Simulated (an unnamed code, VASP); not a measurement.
**Na27SeF26: VASP beside the unnamed code**

```xyz
54
Lattice="0.0000 6.9600 6.9600 6.9600 0.0000 6.9600 6.9600 6.9600 0.0000" Properties=species:S:1:pos:R:3 pbc="T T T"
Na    0.0000    0.0000    0.0000
Na    2.3200    2.3200    0.0000
Na    4.6400    4.6400    0.0000
Na    2.3200    0.0000    2.3200
Na    4.6400    2.3200    2.3200
Na    6.9600    4.6400    2.3200
Na    4.6400    0.0000    4.6400
Na    6.9600    2.3200    4.6400
Na    9.2800    4.6400    4.6400
Na    0.0000    2.3200    2.3200
Na    2.3200    4.6400    2.3200
Na    4.6400    6.9600    2.3200
Na    2.3200    2.3200    4.6400
Na    4.6400    4.6400    4.6400
Na    6.9600    6.9600    4.6400
Na    4.6400    2.3200    6.9600
Na    6.9600    4.6400    6.9600
Na    9.2800    6.9600    6.9600
Na    0.0000    4.6400    4.6400
Na    2.3200    6.9600    4.6400
Na    4.6400    9.2800    4.6400
Na    2.3200    4.6400    6.9600
Na    4.6400    6.9600    6.9600
Na    6.9600    9.2800    6.9600
Na    4.6400    4.6400    9.2800
Na    6.9600    6.9600    9.2800
Na    9.2800    9.2800    9.2800
Se    2.3200    2.3200    2.3200
F     4.6400    4.6400    2.3200
F     6.9600    6.9600    2.3200
F     4.6400    2.3200    4.6400
F     6.9600    4.6400    4.6400
F     9.2800    6.9600    4.6400
F     6.9600    2.3200    6.9600
F     9.2800    4.6400    6.9600
F    11.6000    6.9600    6.9600
F     2.3200    4.6400    4.6400
F     4.6400    6.9600    4.6400
F     6.9600    9.2800    4.6400
F     4.6400    4.6400    6.9600
F     6.9600    6.9600    6.9600
F     9.2800    9.2800    6.9600
F     6.9600    4.6400    9.2800
F     9.2800    6.9600    9.2800
F    11.6000    9.2800    9.2800
F     2.3200    6.9600    6.9600
F     4.6400    9.2800    6.9600
F     6.9600   11.6000    6.9600
F     4.6400    6.9600    9.2800
F     6.9600    9.2800    9.2800
F     9.2800   11.6000    9.2800
F     6.9600    6.9600   11.6000
F     9.2800    9.2800   11.6000
F    11.6000   11.6000   11.6000
```

Alike in both runs: task electric field gradients; functional PBE; k mesh 3 × 3 × 3; occupations fermi-dirac, width 0.01 eV; collinear spin.

|  | VASP | unnamed code |
| --- | --- | --- |
| version | VASP 6.6.1 | unnamed code |
| potentials or method | VASP PAW PBE potentials, release 64 (Na_pv, Se, F) | plane-wave PAW, scalar-relativistic |
| plane-wave cutoff (eV) | 520 | 420 |
| valence electrons in the cell | 377 | 441 |

|  | VASP | unnamed code | unnamed code less VASP |
| --- | --- | --- | --- |
| pressure (GPa) | 5.3 | 5.4 | +0.08 |
| rms of the force components (eV/Å) | 0.535 | 0.528 | -0.0070 |
| net moment per atom (μB) | 0.02 | 0.02 | 0.000 |
| size of the moment on the site where the two differ most (μB) | 0.51 | 0.40 | -0.107 |
| size of Vzz on the site where it differs most (V/Å²) | 10.0 | 7.6 | -2.46 |

Site moments also hang on the region over which each program counts them. Atom by atom the forces differ by 0.007 eV/Å (rms over components). VASP's potentials hold 377 valence electrons a cell and the unnamed code's 441, so a difference there can come from the potentials and not from the codes.

Run times:

- unnamed code: 102 s of wall time on 4 threads of an Arm Neoverse V2, started by `dft run input.yaml --threads 4 --pin off --max-ram 8192MiB --backend cpu --events-out ev --progress --plain --runs-dir out`.

Each run was timed once on a host shared with other jobs, which can slow it. A time includes anything else that the run computed. The unnamed code was a development build. These times show the scale of the cost.
